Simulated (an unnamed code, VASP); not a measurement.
Cu2O: VASP beside the unnamed code

```
CELL_PARAMETERS angstrom
4.22235 0.00000 0.00000
0.00000 4.22235 0.00000
0.00000 0.00000 3.88456
ATOMIC_POSITIONS crystal
Cu 0.25000 0.25000 0.25000
Cu 0.25000 0.75000 0.75000
Cu 0.75000 0.75000 0.25000
Cu 0.75000 0.25000 0.75000
O 0.00000 0.00000 0.00000
O 0.50000 0.50000 0.50000
```

Change from the starting cell: strain +0.000 along x and y, -0.080 along z, atoms carried along.

Alike in both runs: task single point; functional PBEsol; k mesh 8 × 8 × 8; occupations gaussian, width 0.05 eV; no spin polarisation.

|  | VASP | unnamed code |
| --- | --- | --- |
| version | VASP 6.6.1 | unnamed code |
| potentials or method | VASP PAW PBE potentials, release 64 (Cu_sv_GW, O), cutoff 820 eV | scalar-relativistic, plane waves, PAW |
| valence electrons in the cell | 88 | 88 |

|  | VASP | unnamed code | unnamed code less VASP |
| --- | --- | --- | --- |
| gap on the k mesh at the Fermi level (eV) | 0.21 | 0.22 | +0.010 |
| least direct gap on the mesh (eV) | 0.21 | 0.22 | +0.010 |
| pressure (GPa) | 11.7 | 12.9 | +1.16 |
| traceless stress, the component that is largest in VASP (GPa) | 0.21 | 0.22 | +0.016 |

VASP's potentials were made for PBE, not for PBEsol.

Cost of the runs:

|  | VASP | unnamed code |
| --- | --- | --- |
| wall time | not given | 7.2 s |
| run on | 1 core | 2 threads |
| processor | Intel Xeon Platinum 8488C (Sapphire Rapids) | Arm Neoverse V1 |
| launch command | `mpirun -np 1 vasp_std > vasp.out` | `dft run input.yaml --threads 2 --pin off --max-ram 5120MiB --backend cpu --events-out ev --progress --plain --runs-dir out` |

Each time is that of a single run on a shared host, so it is rough. A time includes anything else that the run computed. The unnamed code was a development build. These times show the scale of the cost.
